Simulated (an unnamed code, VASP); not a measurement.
One calculation of Li2ClF, two programs

POSCAR

```
Li2ClF
1.0
    1.6438003696      0.9490485858      5.2637591322
   -1.6438003696      0.9490485858      5.2637591322
    0.0000000000     -1.8980971717      5.2637591322
F Cl Li
1 1 2
Direct
    1.0000000000      0.0000000000      0.0000000000
    0.5000000000      0.5000000000      0.5000000000
    0.2633593309      0.2633593309      0.2633593309
    0.7366406691      0.7366406691      0.7366406691
```

File INCAR.step1:

```
ALGO = Normal ; EDIFF = 1E-5
ENCUT = 520 ; GGA = PE
ISIF = 2 ; ISMEAR = 0
LASPH = T ; LREAL = F
LWAVE = T ; NBANDS = 18
NELM = 60 ; PREC = Accurate
SIGMA = 0.01
```

File INCAR.step2:

```
ALGO = Normal ; EDIFF = 1E-6
ENCUT = 520 ; GGA = PE
HFSCREEN = 0.2079 ; ISIF = 2
ISMEAR = 0 ; ISTART = 1
LASPH = T ; LCHARG = T
LELF = T ; LHFCALC = T
LREAL = F ; LVHAR = T
LWAVE = F ; NBANDS = 18
NELM = 60 ; PREC = Accurate
PRECFOCK = Normal ; SIGMA = 0.01
```

Contents of KPOINTS:

```
k-points
0
Gamma
  4 4 4
```

Input for the unnamed code:

```yaml
crystal:
  lattice:
    - [1.6438003696, 0.9490485858, 5.2637591322]
    - [-1.6438003696, 0.9490485858, 5.2637591322]
    - [0.0, -1.8980971717, 5.2637591322]
  atoms:
    - { symbol: F, position: [1.0, 0.0, 0.0] }
    - { symbol: Cl, position: [0.5, 0.5, 0.5] }
    - { symbol: Li, position: [0.2633593309, 0.2633593309, 0.2633593309] }
    - { symbol: Li, position: [0.7366406691, 0.7366406691, 0.7366406691] }
kpoints:
  mp_grid: { grid: [4, 4, 4] }
hamiltonian:
  xc: hse06
  pseudopotentials: { kind: nc }
scf:
  occupations: { method: fixed }
  n_extra_bands: 5
output:
  forces: true
  stress: true
  eigenvalues: true
```

Alike in both runs: task single point; functional HSE06; k mesh 4 × 4 × 4; no spin polarisation.

|  | VASP | unnamed code |
| --- | --- | --- |
| version | VASP 6.6.1 | unnamed code |
| potentials or method | VASP PAW PBE potentials, release 64 (F, Cl, Li_sv) | plane waves |
| plane-wave cutoff (eV) | 520 | 1320 |
| occupations | gaussian, width 0.01 eV | fixed |
| valence electrons in the cell | 20 | 20 |

|  | VASP | unnamed code | unnamed code less VASP |
| --- | --- | --- | --- |
| gap on the k mesh at the Fermi level (eV) | 6.31 | 6.30 | -0.014 |
| rms of the force components (eV/Å) | 0.007 | 0.008 | +0.0017 |

Atom by atom the forces differ by 0.002 eV/Å (rms over components). The unnamed code's warnings: stress exchange threshold loose, stress scf threshold loose.

The k mesh is coarse, so the values compare programs but aren't converged. Noted on VASP's run: the cutoff is under 1.25 times that of the potentials, so the pressure is a little rough.

Run times:

|  | unnamed code | VASP |
| --- | --- | --- |
| wall time | 58 s | not given |
| run on | 4 threads | 1 core |
| processor | Arm Neoverse V2 | Intel Xeon Platinum 8488C (Sapphire Rapids) |
| launch command | `dft run input.yaml --threads 4 --pin off --max-ram 3686MiB --backend cpu --events-out ev --progress --plain --runs-dir out` | `mpirun -np 1 vasp_std > vasp.out` |

Each run was timed once on a host shared with other jobs, which can slow it. A time includes anything else that the run computed. The unnamed code was a development build.
